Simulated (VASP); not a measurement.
# CoSi2 in VASP: single point with PBE

Aim: the single point of CoSi2 with PBE.

All numbers are computed with VASP 6.6.1; they aren't measurements. Logs are shortened: lines on timing, memory, paths and dates and some standing lists are left out, and cuts for length are marked.

### 1 The cell of the first run

The cell holds a slab with vacuum, 6 atoms: a = 3.952 Å, b = 3.952 Å, c = 29.359 Å, α = 90.00°, β = 90.00°, γ = 120.00°.

### 2 Single point, PBE

The input, INCAR:

```
ALGO = Normal
DIPOL = 0.5 0.5 0.710
EDIFF = 1E-6
ENCUT = 520
GGA = PE
GGA_COMPAT = F
IDIPOL = 3
ISIF = 2
ISMEAR = 1
LASPH = T
LCHARG = F
LDIPOL = T
LREAL = F
LWAVE = F
NBANDS = 26
NELM = 120
NELMDL = -8
PREC = Accurate
SIGMA = 0.1
```

The input, KPOINTS:

```
k-points
0
Gamma
  12 12 1
```

The input, POSCAR:

```
CoSi2
1.0
    3.9524619085      0.0000000000      0.0000000000
   -1.9762309542      3.4229324203      0.0000000000
    0.0000000000      0.0000000000     29.3592692230
Si Co
4 2
Direct
    0.3333333333      0.6666666667      0.6392864096
    0.6666666667      0.3333333333      0.6823283807
    1.0000000000      0.0000000000      0.7368315187
    0.3333333333      0.6666666667      0.7798728916
    1.0000000000      0.0000000000      0.6585893020
    0.6666666667      0.3333333333      0.7605409124
```

Potentials or basis: VASP PAW PBE potentials, release 64 (Si, Co).

On the command line:

```console
$ cat potpaw_PBE.64/Si/POTCAR potpaw_PBE.64/Co/POTCAR > POTCAR
$ mpirun -np 1 vasp_std > vasp.out
```

OUTCAR:

```text
EDIFF = 1E-6
   ENCUT = 520
   GGA = PE
   ISIF = 2
   ISMEAR = 1
   LASPH = T
   LREAL = F
   NELM = 120
   NELMDL = -8
   PREC = Accurate

 ion  position               nearest neighbor table
   1  0.333  0.667  0.639-   5 2.35   5 2.35   5 2.35   2 2.61   2 2.61   2 2.61
   2  0.667  0.333  0.682-   6 2.30   5 2.39   5 2.39   5 2.39   1 2.61   1 2.61   1 2.61   3 2.79
                             3 2.79   3 2.79
   3  0.000  0.000  0.737-   5 2.30   6 2.39   6 2.39   6 2.39   4 2.61   4 2.61   4 2.61   2 2.79
                             2 2.79   2 2.79
   4  0.333  0.667  0.780-   6 2.35   6 2.35   6 2.35   3 2.61   3 2.61   3 2.61
   5  0.000  0.000  0.659-   3 2.30   1 2.35   1 2.35   1 2.35   2 2.39   2 2.39   2 2.39
   6  0.667  0.333  0.761-   2 2.30   4 2.35   4 2.35   4 2.35   3 2.39   3 2.39   3 2.39

  LATTYP: Found a hexagonal cell.
 ALAT       =     3.9524619085
 C/A-ratio  =     7.4280966908

  Lattice vectors:

 A1 = (   3.9524619085,   0.0000000000,   0.0000000000)
 A2 = (  -1.9762309542,   3.4229324203,   0.0000000000)
 A3 = (   0.0000000000,   0.0000000000,  29.3592692230)

Analysis of symmetry for initial positions (statically):
=====================================================================
 Subroutine PRICEL returns:
 Original cell was already a primitive cell.

 Routine SETGRP: Setting up the symmetry group for a
 hexagonal supercell.

 Subroutine GETGRP returns: Found  6 space group operations
 (whereof  6 operations were pure point group operations)
 out of a pool of 24 trial point group operations.

The static configuration has the point symmetry C_3v.

Analysis of symmetry for dynamics (positions and initial velocities):
=====================================================================
 Subroutine PRICEL returns:
 Original cell was already a primitive cell.

 Routine SETGRP: Setting up the symmetry group for a
 hexagonal supercell.

 Subroutine GETGRP returns: Found  6 space group operations
 (whereof  6 operations were pure point group operations)
 out of a pool of 24 trial point group operations.

The dynamic configuration has the point symmetry C_3v.

 Subroutine INISYM returns: Found  6 space group operations
 (whereof  6 operations are pure point group operations),
 and found     1 'primitive' translations

----------------------------------------------------------------------------------------

                                     Primitive cell

  volume of cell :     397.2018

  direct lattice vectors                    reciprocal lattice vectors
     3.952461909  0.000000000  0.000000000     0.253006866  0.146073582  0.000000000
    -1.976230954  3.422932420  0.000000000     0.000000000  0.292147164  0.000000000
     0.000000000  0.000000000 29.359269223     0.000000000  0.000000000  0.034060793

  length of vectors
     3.952461909  3.952461909 29.359269223     0.292147164  0.292147164  0.034060793

  position of ions in fractional coordinates (direct lattice)
     0.333333333  0.666666667  0.639286410
     0.666666667  0.333333333  0.682328381
     0.000000000  0.000000000  0.736831519
     0.333333333  0.666666667  0.779872892
     0.000000000  0.000000000  0.658589302
     0.666666667  0.333333333  0.760540912

  ion indices of the primitive-cell ions
   primitive index   ion index
                 1           1
                 2           2
                 3           3
                 4           4
                 5           5
                 6           6

----------------------------------------------------------------------------------------

 KPOINTS: k-points

Automatic generation of k-mesh.
 Grid dimensions read from file:
 generate k-points for:   12   12    1

 Generating k-lattice:

  Cartesian coordinates                     Fractional coordinates (reciprocal lattice)
     0.021083905  0.012172799  0.000000000     0.083333333  0.000000000  0.000000000
     0.000000000  0.024345597  0.000000000     0.000000000  0.083333333  0.000000000
     0.000000000  0.000000000  0.034060793     0.000000000  0.000000000  1.000000000

  Length of vectors
     0.024345597  0.024345597  0.034060793

  Shift w.r.t. Gamma in fractional coordinates (k-lattice)
     0.000000000  0.000000000  0.000000000

 Subroutine IBZKPT returns following result:
 ===========================================

 Found     19 irreducible k-points:

 Following reciprocal coordinates:
            Coordinates               Weight
  0.000000  0.000000  0.000000      1.000000
  0.083333 -0.000000  0.000000      6.000000
  0.166667 -0.000000  0.000000      6.000000
  0.250000  0.000000  0.000000      6.000000
  0.333333 -0.000000  0.000000      6.000000
  0.416667  0.000000  0.000000      6.000000
[... 11 lines left out ...]
  0.333333  0.250000  0.000000     12.000000
  0.333333  0.333333  0.000000      2.000000
   k-points           NKPTS =     19   k-points in BZ     NKDIM =     19   number of bands    NBANDS=     26
   number of dos      NEDOS =    301   number of ions     NIONS =      6
   total plane-waves  NPLWV = 201600
   dimension x,y,z NGX =    30 NGY =   30 NGZ =  224
   dimension x,y,z NGXF=    60 NGYF=   60 NGZF=  448
   ions per type =               4   2
   NGX,Y,Z   is equivalent  to a cutoff of  12.62, 12.62, 12.68 a.u.
   NGXF,Y,Z  is equivalent  to a cutoff of  25.24, 25.24, 25.37 a.u.
 SYSTEM =  unknown system
   PREC   = accura    normal or accurate (medium, high low for compatibility)
   ISTART =      0    job   : 0-new  1-cont  2-samecut
   ICHARG =      2    charge: 1-file 2-atom 10-const
   ISPIN  =      1    spin polarized calculation?
   LNONCOLLINEAR =      F non collinear calculations
   LSORBIT =      F    spin-orbit coupling
   LASPH  =      T    aspherical Exc in radial PAW
   ENCUT  =  520.0 eV  38.22 Ry    6.18 a.u.   7.35  7.35 54.59*2*pi/ulx,y,z
   NELM   =    120;   NELMIN=  2; NELMDL= -8     # of ELM steps
   EDIFF  = 0.1E-05   stopping-criterion for ELM
   LREAL  =      F    real-space projection
   EDIFFG = 0.1E-04   stopping-criterion for IOM
   NSW    =      0    number of steps for IOM
   IBRION =     -1    ionic relax: 0-MD 1-quasi-New 2-CG
   NFREE  =      0    steps in history (QN), initial steepest desc. (CG)
   ISIF   =      2    stress and relaxation
   ISYM   =      2    0-nonsym 1-usesym 2-fastsym
   POTIM  = 0.5000    time-step for ionic-motion
   TEBEG  =    0.0;   TEEND  =   0.0 temperature during run
   PSTRESS=    0.0 pullay stress
   NELECT =      34.0000    total number of electrons
   NUPDOWN=      -1.0000    fix difference up-down
   EMIN   =  10.00;   EMAX   =-10.00  energy-range for DOS
   EFERMI =   0.00;   METHOD = LEGACY
   ISMEAR =     1;   SIGMA  =   0.10  broadening in eV -4-tet -1-fermi 0-gaus
   EFERMI_NEDOS =   21; number of points for ismear=-14 and -15
   IALGO  =     38    algorithm
   IMIX   =      4    mixing-type and parameters
     AMIX     =   0.40;   BMIX     =  1.00
     AMIX_MAG =   1.60;   BMIX_MAG =  1.00
  volume/ion in A,a.u.               =      66.20       446.74
  Fermi-wavevector in a.u.,A,eV,Ry     =   0.721491  1.363420  7.082496  0.520549
  Thomas-Fermi vector in A             =   1.811212
   LORBIT       =      0    0 simple, 1 ext, 2 COOP (PROOUT), +10 PAW based schemes
   GGA     = PE    functional components
   LHFCALC =     F    Hartree Fock is set to
   AEXX    =    0.0000 exact exchange contribution
   IVDW    =     0    specifies the selected vdW correction
   LEPSILON=     F    determine dielectric tensor
   LRPA    =     F    only Hartree local field effects (RPA)
 non-spin polarized calculation
 Methfessel and Paxton  Order N= 1 SIGMA  =   0.10
  energy-cutoff  :      520.00
  volume of cell :      397.20
 maximum number of plane-waves:     10773
 NGX is ok and might be reduce to    30
   NGX = 15   NGY = 15   NGZ =109

 dipolmoment           0.000000      0.000000      0.000143 electrons x Angstroem

 number of electron      34.0000010 magnetization

 dipolmoment           0.000000      0.000000     -0.000019 electrons x Angstroem

 Free energy of the ion-electron system (eV)
  ---------------------------------------------------
  ext. energy  EPLUGINS =         0.00000000
  ---------------------------------------------------
  free energy    TOTEN  =       -36.06986936 eV

  energy without entropy =      -36.07250396  energy(sigma->0) =      -36.07074756

 E-fermi :  -2.1872     XC(G=0):  -2.9657

 val. band max:       -2.2014682570   @ k =   0.1667  -0.0000   0.0000
 cond. band min:      -2.1620888538   @ k =   0.5000   0.0000   0.0000
 fundamental gap:      0.0393794032
 Fermi energy:        -2.1871576894

 k-point     1 :       0.0000    0.0000    0.0000
  band No.  band energies     occupation
      1     -14.2942      2.00000
      2     -12.3600      2.00000
      3      -8.4925      2.00000
      4      -5.8840      2.00000
      5      -5.8840      2.00000
      6      -5.6972      2.00000
[... 18 lines left out ...]
     25       1.0818      0.00000
     26       1.9438      0.00000

 k-point     2 :       0.0833   -0.0000    0.0000
  band No.  band energies     occupation
      1     -14.2089      2.00000
      2     -12.2767      2.00000
      3      -8.4661      2.00000
      4      -6.2772      2.00000
      5      -5.9072      2.00000
      6      -5.8250      2.00000
[... 18 lines left out ...]
     25       1.9651      0.00000
     26       2.4318      0.00000

 k-point     3 :       0.1667   -0.0000    0.0000
  band No.  band energies     occupation
      1     -13.9545      2.00000
      2     -12.0298      2.00000
      3      -8.4257      2.00000
      4      -6.9991      2.00000
      5      -6.1747      2.00000
      6      -5.9293      2.00000
[... 427 lines left out ...]
 k-point    18 :       0.3333    0.2500    0.0000
  band No.  band energies     occupation
      1     -11.3463      2.00000
      2     -10.5271      2.00000
      3      -9.8149      2.00000
      4      -9.5335      2.00000
      5      -7.4351      2.00000
      6      -6.5805      2.00000
[... 18 lines left out ...]
     25       3.3582      0.00000
     26       4.0867      0.00000

 k-point    19 :       0.3333    0.3333    0.0000
  band No.  band energies     occupation
      1     -10.6822      2.00000
      2     -10.6821      2.00000
      3     -10.2982      2.00000
      4      -9.4636      2.00000
      5      -7.2122      2.00000
      6      -7.2120      2.00000
[... 18 lines left out ...]
     25       3.5510      0.00000
     26       4.2271      0.00000

------------------------ aborting loop because EDIFF is reached ----------------------------------------

 vacuum level on the upper side and lower side of the slab       (xc-potential included)        -0.006        -0.006

  FORCE on cell =-STRESS in cart. coord.  units (eV):
  Direction    XX          YY          ZZ          XY          YZ          ZX
  --------------------------------------------------------------------------------------
  -------------------------------------------------------------------------------------
  Total       -6.8085310     -6.8085310      0.0760309     -0.0000000      0.0000000      0.0000000
  in kB      -27.4633015    -27.4633015      0.3066830     -0.0000000      0.0000000      0.0000000
  external PRESSURE =     -18.2066400 kB  Pullay stress =       0.0000000 kB

 VOLUME and BASIS-vectors are now :
 -----------------------------------------------------------------------------
  energy-cutoff  :      520.00
  volume of cell :      397.20
      direct lattice vectors                 reciprocal lattice vectors
     3.952461909  0.000000000  0.000000000     0.253006866  0.146073582  0.000000000
    -1.976230954  3.422932420  0.000000000     0.000000000  0.292147164  0.000000000
     0.000000000  0.000000000 29.359269223     0.000000000  0.000000000  0.034060793

 POSITION                                       TOTAL-FORCE (eV/Angst)
 -----------------------------------------------------------------------------------
     -0.00000      2.28195     18.76898        -0.000000      0.000000      0.000029
      1.97623      1.14098     20.03266        -0.000000     -0.000000     -0.031688
      0.00000      0.00000     21.63283        -0.000000      0.000000      0.026572
     -0.00000      2.28195     22.89650         0.000000     -0.000000     -0.001838
      0.00000      0.00000     19.33570        -0.000000      0.000000     -0.011586
      1.97623      1.14098     22.32893        -0.000000      0.000000      0.018511
 -----------------------------------------------------------------------------------
    total drift:                               -0.000000      0.000000      0.000339

  FREE ENERGIE OF THE ION-ELECTRON SYSTEM (eV)
  ---------------------------------------------------
  free  energy   TOTEN  =       -36.0698693617 eV

  energy  without entropy=      -36.0725039645  energy(sigma->0) =      -36.07074756

 vacuum level on the upper side and lower side of the slab         2.959         2.959
```

It took 13 min on 1 thread of Intel Xeon (Emerald Rapids), shared host; peak memory 0.54 GiB.

What came out:

```yaml
Free_energy: -36.0699 eV
Largest_force: 0.032 eV/Å
Band_gap_on_the_k_mesh: zero (bands 17 and 18 overlap by 1.87 eV)
```

Forces in eV/Å, atoms in the order of the input:
```
Si   0.000  0.000  0.000
Si   0.000  0.000 -0.032
Si   0.000  0.000  0.027
Si   0.000  0.000 -0.002
Co   0.000  0.000 -0.012
Co   0.000  0.000  0.019
```

Levels at points of the mesh, in eV from the Fermi level:
```tsv
k point	band 14	band 15	band 16	band 17	band 18	band 19	band 20	band 21
(0.00, 0.00, 0.00)	-0.67	0.66	0.66	1.59	1.76	2.22	2.22	2.61
(0.50, 0.00, 0.00)	-1.47	-1.24	-1.04	-0.60	0.03	1.23	1.51	2.65
```

Spin polarisation is off, so any magnetic state and its effect on volume and gap are missing.

The gap in the log of VASP goes by the Fermi energy; the results here count the filled bands.